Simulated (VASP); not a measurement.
# FeO (Fm-3m) in VASP: a series of runs

The runs below take FeO through single point, with PBE, PBEsol+D4.

All numbers are computed with VASP 6.6.1; they aren't measurements. Logs are shortened: lines on timing, memory, paths and dates and some standing lists are left out, and cuts for length are marked.

## Step 1: The cell of the first run

The structure is cubic, space group Fm-3m (No. 225). Conventional cell: a = 4.311 Å, b = 4.311 Å, c = 4.311 Å, α = 90.00°, β = 90.00°, γ = 90.00°. Within 2.9 Å of Fe (site symmetry m-3m) lie 6 O at 2.16 Å. O (site symmetry m-3m) has 6 Fe at 2.16 Å within 2.9 Å.

## Step 2: Single point, PBE, collinear spin, ferromagnetic start

The input, INCAR:

```
SYSTEM = FeO
ALGO = Normal
EDIFF = 1E-6
ENCUT = 700
GGA = PE
GGA_COMPAT = .False.
ISIF = 2
ISMEAR = -1
ISPIN = 2
LASPH = .True.
LCHARG = .False.
LMAXMIX = 4
LORBIT = 11
LREAL = .False.
LWAVE = .False.
MAGMOM = 6 0
NBANDS = 22
NELM = 200
NUPDOWN = 6.0
PREC = Accurate
SIGMA = 0.05
```

The input, KPOINTS:

```
k-points
0
Gamma
  9 9 9
  0 0 0
```

The input, POSCAR:

```
FeO
1.0
    0.0000000000      2.1554000000      2.1554000000
    2.1554000000      0.0000000000      2.1554000000
    2.1554000000      2.1554000000      0.0000000000
Fe O
1 1
Direct
    0.0000000000      0.0000000000      0.0000000000
    0.5000000000      0.5000000000      0.5000000000
```

Potentials or basis: VASP PAW PBE potentials, release 64 (Fe_sv, O).

Started as:

```sh
> cat potpaw_PBE.64/Fe_sv/POTCAR potpaw_PBE.64/O/POTCAR > POTCAR
> mpirun -np 1 vasp_std > vasp.out
```

OUTCAR:

```text
SYSTEM = FeO
   EDIFF = 1E-6
   ENCUT = 700
   GGA = PE
   ISIF = 2
   ISMEAR = -1
   ISPIN = 2
   LASPH = .True.
   LORBIT = 11
   LREAL = .False.
   NELM = 200
   NUPDOWN = 6.0
   PREC = Accurate

 ion  position               nearest neighbor table
   1  0.000  0.000  0.000-   2 2.16   2 2.16   2 2.16   2 2.16   2 2.16   2 2.16
   2  0.500  0.500  0.500-   1 2.16   1 2.16   1 2.16   1 2.16   1 2.16   1 2.16

  LATTYP: Found a face centered cubic cell.
 ALAT       =     4.3108000000

  Lattice vectors:

 A1 = (   0.0000000000,   2.1554000000,   2.1554000000)
 A2 = (   2.1554000000,   0.0000000000,   2.1554000000)
 A3 = (   2.1554000000,   2.1554000000,   0.0000000000)

Analysis of symmetry for initial positions (statically):
=====================================================================
 Subroutine PRICEL returns:
 Original cell was already a primitive cell.

 Routine SETGRP: Setting up the symmetry group for a
 face centered cubic supercell.

 Subroutine GETGRP returns: Found 48 space group operations
 (whereof 48 operations were pure point group operations)
 out of a pool of 48 trial point group operations.

The static configuration has the point symmetry O_h .

Analysis of symmetry for dynamics (positions and initial velocities):
=====================================================================
 Subroutine PRICEL returns:
 Original cell was already a primitive cell.

 Routine SETGRP: Setting up the symmetry group for a
 face centered cubic supercell.

 Subroutine GETGRP returns: Found 48 space group operations
 (whereof 48 operations were pure point group operations)
 out of a pool of 48 trial point group operations.

The dynamic configuration has the point symmetry O_h .

Analysis of structural, dynamic, and magnetic symmetry:
=====================================================================
 Subroutine PRICEL returns:
 Original cell was already a primitive cell.

 Routine SETGRP: Setting up the symmetry group for a
 face centered cubic supercell.

 Subroutine GETGRP returns: Found 48 space group operations
 (whereof 48 operations were pure point group operations)
 out of a pool of 48 trial point group operations.

The overall configuration has the point symmetry O_h .

 Subroutine INISYM returns: Found 48 space group operations
 (whereof 48 operations are pure point group operations),
 and found     1 'primitive' translations

----------------------------------------------------------------------------------------

                                     Primitive cell

  volume of cell :      20.0269

  direct lattice vectors                    reciprocal lattice vectors
     0.000000000  2.155400000  2.155400000    -0.231975503  0.231975503  0.231975503
     2.155400000  0.000000000  2.155400000     0.231975503 -0.231975503  0.231975503
     2.155400000  2.155400000  0.000000000     0.231975503  0.231975503 -0.231975503

  length of vectors
     3.048195912  3.048195912  3.048195912     0.401793358  0.401793358  0.401793358

  position of ions in fractional coordinates (direct lattice)
     0.000000000  0.000000000  0.000000000
     0.500000000  0.500000000  0.500000000

  ion indices of the primitive-cell ions
   primitive index   ion index
                 1           1
                 2           2

----------------------------------------------------------------------------------------

 KPOINTS: k-points

Automatic generation of k-mesh.
 Grid dimensions read from file:
 generate k-points for:    9    9    9

 Generating k-lattice:

  Cartesian coordinates                     Fractional coordinates (reciprocal lattice)
    -0.025775056  0.025775056  0.025775056     0.111111111  0.000000000  0.000000000
     0.025775056 -0.025775056  0.025775056     0.000000000  0.111111111  0.000000000
     0.025775056  0.025775056 -0.025775056     0.000000000  0.000000000  0.111111111

  Length of vectors
     0.044643706  0.044643706  0.044643706

  Shift w.r.t. Gamma in fractional coordinates (k-lattice)
     0.000000000  0.000000000  0.000000000

 Subroutine IBZKPT returns following result:
 ===========================================

 Found     35 irreducible k-points:

 Following reciprocal coordinates:
            Coordinates               Weight
  0.000000  0.000000  0.000000      1.000000
  0.111111  0.000000  0.000000      8.000000
  0.222222  0.000000  0.000000      8.000000
  0.333333  0.000000  0.000000      8.000000
  0.444444  0.000000  0.000000      8.000000
  0.111111  0.111111  0.000000      6.000000
[... 16 lines left out ...]
 -0.333333  0.333333  0.000000     12.000000
  0.444444  0.444444  0.000000      6.000000
 [... further k-points ...]
   k-points           NKPTS =     35   k-points in BZ     NKDIM =     35   number of bands    NBANDS=     22
   number of dos      NEDOS =    301   number of ions     NIONS =      2
   total plane-waves  NPLWV =  21952
   dimension x,y,z NGX =    28 NGY =   28 NGZ =   28
   dimension x,y,z NGXF=    56 NGYF=   56 NGZF=   56
   ions per type =               1   1
   NGX,Y,Z   is equivalent  to a cutoff of  15.27, 15.27, 15.27 a.u.
   NGXF,Y,Z  is equivalent  to a cutoff of  30.54, 30.54, 30.54 a.u.
 SYSTEM =  FeO
   PREC   = accura    normal or accurate (medium, high low for compatibility)
   ISTART =      0    job   : 0-new  1-cont  2-samecut
   ICHARG =      2    charge: 1-file 2-atom 10-const
   ISPIN  =      2    spin polarized calculation?
   LNONCOLLINEAR =      F non collinear calculations
   LSORBIT =      F    spin-orbit coupling
   LASPH  =      T    aspherical Exc in radial PAW
   ENCUT  =  700.0 eV  51.45 Ry    7.17 a.u.   6.58  6.58  6.58*2*pi/ulx,y,z
   NELM   =    200;   NELMIN=  2; NELMDL= -5     # of ELM steps
   EDIFF  = 0.1E-05   stopping-criterion for ELM
   LREAL  =      F    real-space projection
   EDIFFG = 0.1E-04   stopping-criterion for IOM
   NSW    =      0    number of steps for IOM
   IBRION =     -1    ionic relax: 0-MD 1-quasi-New 2-CG
   NFREE  =      0    steps in history (QN), initial steepest desc. (CG)
   ISIF   =      2    stress and relaxation
   ISYM   =      2    0-nonsym 1-usesym 2-fastsym
   POTIM  = 0.5000    time-step for ionic-motion
   TEBEG  =    0.0;   TEEND  =   0.0 temperature during run
   PSTRESS=    0.0 pullay stress
   NELECT =      22.0000    total number of electrons
   NUPDOWN=       6.0000    fix difference up-down
   EMIN   =  10.00;   EMAX   =-10.00  energy-range for DOS
   EFERMI =   0.00;   METHOD = LEGACY
   ISMEAR =    -1;   SIGMA  =   0.05  broadening in eV -4-tet -1-fermi 0-gaus
   EFERMI_NEDOS =   21; number of points for ismear=-14 and -15
   IALGO  =     38    algorithm
   IMIX   =      4    mixing-type and parameters
     AMIX     =   0.40;   BMIX     =  1.00
     AMIX_MAG =   1.60;   BMIX_MAG =  1.00
  volume/ion in A,a.u.               =      10.01        67.57
  Fermi-wavevector in a.u.,A,eV,Ry     =   1.689187  3.192101 38.822242  2.853354
  Thomas-Fermi vector in A             =   2.771359
   LORBIT       =     11    0 simple, 1 ext, 2 COOP (PROOUT), +10 PAW based schemes
   GGA     = PE    functional components
   LHFCALC =     F    Hartree Fock is set to
   AEXX    =    0.0000 exact exchange contribution
   IVDW    =     0    specifies the selected vdW correction
   LEPSILON=     F    determine dielectric tensor
   LRPA    =     F    only Hartree local field effects (RPA)
 spin polarized calculation
  energy-cutoff  :      700.00
  volume of cell :       20.03
 maximum number of plane-waves:       869
   NGX = 13   NGY = 13   NGZ = 13

 number of electron      21.9999992 magnetization       5.9999997

 Free energy of the ion-electron system (eV)
  ---------------------------------------------------
  ext. energy  EPLUGINS =         0.00000000
  ---------------------------------------------------
  free energy    TOTEN  =        -9.25970290 eV

  energy without entropy =       -9.25833361  energy(sigma->0) =       -9.25901826

 E-fermi :   7.0920     XC(G=0): -12.6743

 val. band max:       16.3273075039   @ k =  -0.3333   0.3333   0.0000
 cond. band min:       7.1076716275   @ k =   0.4444   0.4444   0.0000
 fundamental gap:     -9.2196358765
 Fermi energy:        16.4718449836

 spin component 1

 k-point     1 :       0.0000    0.0000    0.0000
  band No.  band energies     occupation
      1     -82.9907      1.00000
      2     -48.9027      1.00000
      3     -48.9027      1.00000
      4     -48.9027      1.00000
      5     -11.2632      1.00000
      6       3.5076      1.00000
[... 14 lines left out ...]
     21      29.3268      0.00000
     22      32.5879      0.00000

 k-point     2 :       0.1111    0.0000    0.0000
  band No.  band energies     occupation
      1     -82.9901      1.00000
      2     -48.9080      1.00000
      3     -48.9034      1.00000
      4     -48.9034      1.00000
      5     -11.1398      1.00000
      6       3.2543      1.00000
[... 14 lines left out ...]
     21      30.7392      0.00000
     22      34.3031      0.00000

 k-point     3 :       0.2222    0.0000    0.0000
  band No.  band energies     occupation
      1     -82.9887      1.00000
      2     -48.9212      1.00000
      3     -48.9052      1.00000
      4     -48.9052      1.00000
      5     -10.8097      1.00000
      6       2.2768      1.00000
[... 14 lines left out ...]
     21      33.6317      0.00000
     22      36.7418      0.00000
[... 476 lines left out ...]
 k-point    23 :      -0.3333    0.3333    0.0000
  band No.  band energies     occupation
      1     -82.9848      1.00000
      2     -48.9332      1.00000
      3     -48.9321      1.00000
      4     -48.9136      1.00000
      5     -10.0051      1.00000
      6       1.4098      1.00000
[... 14 lines left out ...]
     21      36.4316      0.00000
     22      38.0982      0.00000

 k-point    24 :       0.4444    0.4444    0.0000
  band No.  band energies     occupation
      1     -82.9846      1.00000
      2     -48.9425      1.00000
      3     -48.9190      1.00000
      4     -48.9190      1.00000
      5     -10.1277      1.00000
      6       1.8564      1.00000
[... 14 lines left out ...]
     21      39.1843      0.00000
     22      39.1843      0.00000

 [... further k-points ...]

 spin component 2

 k-point     1 :       0.0000    0.0000    0.0000
  band No.  band energies     occupation
      1     -77.8812      1.00000
      2     -43.8937      1.00000
      3     -43.8937      1.00000
      4     -43.8937      1.00000
      5      -9.7601      1.00000
      6       7.1828      0.13972
[... 14 lines left out ...]
     21      32.1474      0.00000
     22      34.4052      0.00000

 k-point     2 :       0.1111    0.0000    0.0000
  band No.  band energies     occupation
      1     -77.8805      1.00000
      2     -43.9003      1.00000
      3     -43.8946      1.00000
      4     -43.8946      1.00000
      5      -9.6356      1.00000
      6       6.1693      1.00000
[... 14 lines left out ...]
     21      33.2878      0.00000
     22      36.4467      0.00000

 k-point     3 :       0.2222    0.0000    0.0000
  band No.  band energies     occupation
      1     -77.8789      1.00000
      2     -43.9167      1.00000
      3     -43.8967      1.00000
      4     -43.8967      1.00000
      5      -9.3025      1.00000
      6       4.5648      1.00000
[... 14 lines left out ...]
     21      36.0007      0.00000
     22      38.8863      0.00000
[... 476 lines left out ...]
 k-point    23 :      -0.3333    0.3333    0.0000
  band No.  band energies     occupation
      1     -77.8742      1.00000
      2     -43.9312      1.00000
      3     -43.9295      1.00000
      4     -43.9067      1.00000
      5      -8.4764      1.00000
      6       3.5372      1.00000
[... 14 lines left out ...]
     21      38.1106      0.00000
     22      39.7439      0.00000

 k-point    24 :       0.4444    0.4444    0.0000
  band No.  band energies     occupation
      1     -77.8740      1.00000
      2     -43.9422      1.00000
      3     -43.9136      1.00000
      4     -43.9136      1.00000
      5      -8.5918      1.00000
      6       3.4646      1.00000
[... 14 lines left out ...]
     21      40.1933      0.00000
     22      40.1933      0.00000

 [... further k-points ...]
[... 5 lines left out ...]
  --------------------------------------------------------------------------------------
  -------------------------------------------------------------------------------------
  Total        6.7795145      6.7795145      6.7795145      0.0000000      0.0000000      0.0000000
  in kB      542.3698543    542.3698543    542.3698543      0.0000000      0.0000000      0.0000000
  external PRESSURE =     542.3698543 kB  Pullay stress =       0.0000000 kB

 VOLUME and BASIS-vectors are now :
 -----------------------------------------------------------------------------
  energy-cutoff  :      700.00
  volume of cell :       20.03
      direct lattice vectors                 reciprocal lattice vectors
     0.000000000  2.155400000  2.155400000    -0.231975503  0.231975503  0.231975503
     2.155400000  0.000000000  2.155400000     0.231975503 -0.231975503  0.231975503
     2.155400000  2.155400000  0.000000000     0.231975503  0.231975503 -0.231975503

 POSITION                                       TOTAL-FORCE (eV/Angst)
 -----------------------------------------------------------------------------------
      0.00000      0.00000      0.00000         0.000000     -0.000000      0.000000
      2.15540      2.15540      2.15540        -0.000000      0.000000     -0.000000
 -----------------------------------------------------------------------------------
    total drift:                                0.000000      0.000000      0.000000

  FREE ENERGIE OF THE ION-ELECTRON SYSTEM (eV)
  ---------------------------------------------------
  free  energy   TOTEN  =        -9.2597029002 eV

  energy  without entropy=       -9.2583336137  energy(sigma->0) =       -9.25901826

 total charge

# of ion       s       p       d       tot
------------------------------------------
    1        2.226   6.045   5.086  13.357
    2        1.616   3.356   0.000   4.971
--------------------------------------------------
tot          3.842   9.400   5.086  18.329

 magnetization (x)

# of ion       s       p       d       tot
------------------------------------------
    1        0.140   0.055   4.053   4.248
    2        0.111   0.690   0.000   0.801
--------------------------------------------------
tot          0.251   0.745   4.053   5.049
```

Run time: 54 s. Hardware: 1 thread of AMD EPYC 7R43 (Zen 3), shared host; peak memory 0.15 GiB.

Results:

| Item | Value |
| --- | --- |
| Free energy | -9.2597 eV |
| Pressure | 54.2 GPa |
| Net moment | 6.00 μB per cell |
| Site moments | Fe +4.25; O +0.80 μB |
| Valence electrons inside the program's atomic spheres | Fe 13.36; O 4.97 |

Caveat: the cell stands under pressure; the total moment is fixed, so each spin has its own Fermi level and the state may be an excited one; a cell with one magnetic atom can't hold antiferromagnetic order, which such compounds often take.

## Step 3: Single point, PBEsol+D4, collinear spin, ferromagnetic start

This run uses another cell than the first one, of 9.82 Å³/atom.

The input, INCAR:

```
SYSTEM = FeO
PREC = Accurate
ENCUT = 700
EDIFF = 1E-6
ISMEAR = -1
SIGMA = 0.05
LREAL = .False.
LASPH = .True.
NELM = 200
ALGO = Normal
ISIF = 2
LWAVE = .False.
LCHARG = .True.
ISPIN = 2
MAGMOM = 3 0
LORBIT = 11
LMAXMIX = 4
GGA = PS
IVDW = 13
LELF = .True.
LVHAR = .True.
NBANDS = 22
GGA_COMPAT = .False.
```

The input, KPOINTS:

```
regular mesh
0
Gamma
  11 11 11
  0 0 0
```

The input, POSCAR:

```
FeO
1.0
    0.0000000000      2.1417278356      2.1417278356
    2.1417278356      0.0000000000      2.1417278356
    2.1417278356      2.1417278356      0.0000000000
Fe O
1 1
Direct
    0.0000000000      0.0000000000      0.0000000000
    0.5000000000      0.5000000000      0.5000000000
```

Potentials or basis: VASP PAW PBE potentials, release 64 (Fe_sv, O).

Started as:

```sh
> cat potpaw_PBE.64/Fe_sv/POTCAR potpaw_PBE.64/O/POTCAR > POTCAR
> mpirun -np 1 vasp_std > vasp.out
```

Wall time 67 s (1 thread of Intel Xeon Platinum 8375C at 2.90GHz (Ice Lake), shared host); peak memory 0.21 GiB.

It converged, with:

- Free energy: -16.3593 eV
- Pressure: -1.0 GPa
- Band gap on the k mesh: zero (filled and empty bands overlap)
- Net moment: 4.00 μB per cell
- Site moments: Fe +3.47; O +0.30 μB
- Valence electrons inside the program's atomic spheres: Fe 13.62; O 4.97
- Dispersion energy per atom: -0.196 eV

Levels at points of the mesh, in eV from the Fermi level:
Spin up:
```csv
k point,band 11,band 12,band 13,band 14,band 15,band 16
"(0.00, 0.00, 0.00)",-3.90,-3.67,-3.67,0.04,15.08,16.95
```
Spin down:
```
           k point  band 6  band 7  band 8  band 9  band 10  band 11  band 12  band 13
(0.00, 0.00, 0.00)   -3.38   -3.38   -3.38   -0.77    -0.77    -0.77     0.13     0.13
```

Caveat: the PAW data sets were made with another functional, which shifts forces and pressure a little; a cell with one magnetic atom can't hold antiferromagnetic order, which such compounds often take; semilocal functionals often make such compounds metallic where correlation or magnetic order opens a gap, which also shifts bond lengths.

## Step 4: Single point, PBE, collinear spin, ferromagnetic start

INCAR: that of step 3 with these lines changed.

```diff
@@ -16,5 +16,5 @@
 LORBIT = 11
+NUPDOWN = 3.0
 LMAXMIX = 4
-GGA = PS
-IVDW = 13
+GGA = PE
 LELF = .True.
```

The input, KPOINTS:

```
regular mesh
0
Gamma
  9 9 9
  0 0 0
```

The input, POSCAR:

```
FeO
1.0
    0.0000000000      2.1554000000      2.1554000000
    2.1554000000      0.0000000000      2.1554000000
    2.1554000000      2.1554000000      0.0000000000
Fe O
1 1
Direct
    0.0000000000      0.0000000000      0.0000000000
    0.5000000000      0.5000000000      0.5000000000
```

Started as:

```sh
> cat potpaw_PBE.64/Fe_sv/POTCAR potpaw_PBE.64/O/POTCAR > POTCAR
> mpirun -np 1 vasp_std > vasp.out
```

Wall time 34 s (1 thread of AMD EPYC 9R45 (Zen 5), shared host); peak memory 0.16 GiB.

The run converged. Its results:

```
Free energy                                           : -14.7073 eV
Pressure                                              : -12.1 GPa
Net moment                                            : 3.00 μB per cell
Site moments                                          : Fe +2.75; O +0.08 μB
Valence electrons inside the program's atomic spheres : Fe 13.66; O 4.96
```

Caveat: the cell stands under tension; the total moment is fixed, so each spin has its own Fermi level and the state may be an excited one; a cell with one magnetic atom can't hold antiferromagnetic order, which such compounds often take.

## Step 5: Overview

```tsv
level	fixed moment (μB)	cell	k mesh	pressure (GPa)	moment (μB)
PBE	6.0	a = 3.048 Å, angles 60.0°, 2 atoms	9 × 9 × 9	54.2	6.00
PBEsol+D4	-	a = 3.029 Å, angles 60.0°, 2 atoms	11 × 11 × 11	-1.0	4.00
PBE	3.0	a = 3.048 Å, angles 60.0°, 2 atoms	9 × 9 × 9	-12.1	3.00
```

Alike in all rows: task single point; potentials or basis VASP PAW PBE potentials, release 64 (Fe_sv, O); spin collinear, ferromagnetic start; cutoff (eV) 700; smearing fermi-dirac 0.05 eV.

Caveats: a cell with one magnetic atom can't hold antiferromagnetic order, which such compounds often take; the total moment is fixed, so each spin has its own Fermi level and the state may be an excited one (at least some runs); the cell stands under pressure (at least some runs); the PAW data sets were made with another functional, which shifts forces and pressure a little (at least some runs); semilocal functionals often make such compounds metallic where correlation or magnetic order opens a gap, which also shifts bond lengths (at least some runs); the cell stands under tension (at least some runs).

Absolute energies hang on the potentials; compare differences alone.
